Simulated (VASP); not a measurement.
Here is a VASP 6.6.1 calculation.

Contents of INCAR:

```
SYSTEM = As
PREC = Accurate ; ENCUT = 400
EDIFF = 1E-6 ; ISMEAR = -1
SIGMA = 0.02 ; LREAL = .False.
LASPH = .True. ; NELM = 120
ALGO = Normal ; ISIF = 2
LWAVE = .False. ; LCHARG = .False.
LDIPOL = .True. ; IDIPOL = 3
DIPOL = 0.5 0.5 0.336 ; GGA = PE
NBANDS = 38 ; GGA_COMPAT = .False.
NELMDL = -8
```

File KPOINTS:

```
Automatic mesh
0
Gamma
  6 6 1
  0 0 0
```

File POSCAR:

```
As
1.0
    4.7308601341      0.0000000000      0.0000000000
    0.0000000000      3.6920967852      0.0000000000
    0.0000000000      0.0000000000     28.2703730404
As
4
Direct
    0.0707555533      0.0000000000      0.3784627769
    0.4292444467      0.5000000000      0.3784627769
    0.5707555533      0.5000000000      0.2936189099
    0.9292444467      0.0000000000      0.2936189099
```

Potentials or basis: VASP PAW PBE potentials, release 64 (As_d).

The run is started by

```bash
$ cat potpaw_PBE.64/As_d/POTCAR > POTCAR
$ mpirun -np 1 vasp_std > vasp.out
```

(1) What does it give for the band gap on the k mesh?

(2) Predict the largest force.

Results:

(1) 0.85 eV (least direct gap 0.89 eV).

(2) 0.017 eV/Å.

Run time: the PBE single point behind this (4 atoms in its input) took 4.5 min (wall time) on one MPI rank of AMD EPYC 7R13 (Zen 3). The host was shared with other jobs.
